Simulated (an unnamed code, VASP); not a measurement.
## Two plane-wave programs on In3Pt2

The input INCAR:

```
SYSTEM = In3Pt2
PREC = Accurate
ENCUT = 520
EDIFF = 1E-6
ISMEAR = 1
SIGMA = 0.15
LREAL = .False.
LASPH = .True.
NELM = 100
ALGO = Normal
ISIF = 2
LWAVE = .False.
LCHARG = .False.
GGA = CA
NBANDS = 38
```

Contents of KPOINTS:

```
Automatic mesh
0
Gamma
  7 7 5
  0 0 0
```

POSCAR

```
In3Pt2
1.0
    4.5722600000      0.0000000000      0.0000000000
   -2.2861300000      3.9596900000      0.0000000000
    0.0000000000      0.0000000000      5.5763800000
In Pt
3 2
Direct
    0.0000000000      0.0000000000      0.0000000000
    0.6666666667      0.3333333333      0.3496700000
    0.3333333333      0.6666666667      0.6503300000
    0.6666666667      0.3333333333      0.8371700000
    0.3333333333      0.6666666667      0.1538636096
```

Input for the unnamed code:

```yaml
crystal:
  lattice:
    - [4.57226, 0.0, 0.0]
    - [-2.28613, 3.95969, 0.0]
    - [0.0, 0.0, 5.57638]
  atoms:
    - { symbol: In, position: [0.0, 0.0, 0.0] }
    - { symbol: In, position: [0.6666666666666666, 0.3333333333333333, 0.34967] }
    - { symbol: In, position: [0.3333333333333333, 0.6666666666666666, 0.65033] }
    - { symbol: Pt, position: [0.6666666666666666, 0.3333333333333333, 0.83717] }
    - { symbol: Pt, position: [0.3333333333333333, 0.6666666666666666, 0.15386360961770898] }
basis:
  ecutwfc: 489.804952427784
kpoints:
  mp_grid:
    grid: [7, 7, 5]
hamiltonian:
  xc: lda
  pseudopotentials:
    kind: paw
scf:
  occupations:
    method: cold
    width: 0.15
output:
  forces: true
```

Alike in both runs: task single point; functional LDA; k mesh 7 × 7 × 5; no spin polarisation.

|  | VASP | unnamed code |
| --- | --- | --- |
| version | VASP 6.6.1 | unnamed code |
| potentials or method | VASP PAW LDA potentials, release 64 (In_d, Pt), cutoff 520 eV | plane waves, PAW |
| occupations | methfessel-paxton of order 1, width 0.15 eV | cold, width 0.15 eV |
| valence electrons in the cell | 59 | 75 |

```csv
,VASP,unnamed code,unnamed code less VASP
rms of the force components (eV/Å),0.096,0.096,-0.0003
```

LDA's correlation is that of Perdew and Zunger in VASP and of Perdew and Wang (1992) in the unnamed code. Atom by atom the forces differ by 0.003 eV/Å (rms over components). VASP's potentials hold 59 valence electrons a cell and the unnamed code's 75, so a difference there can come from the potentials and not from the codes.

Neither program's run includes spin-orbit coupling.
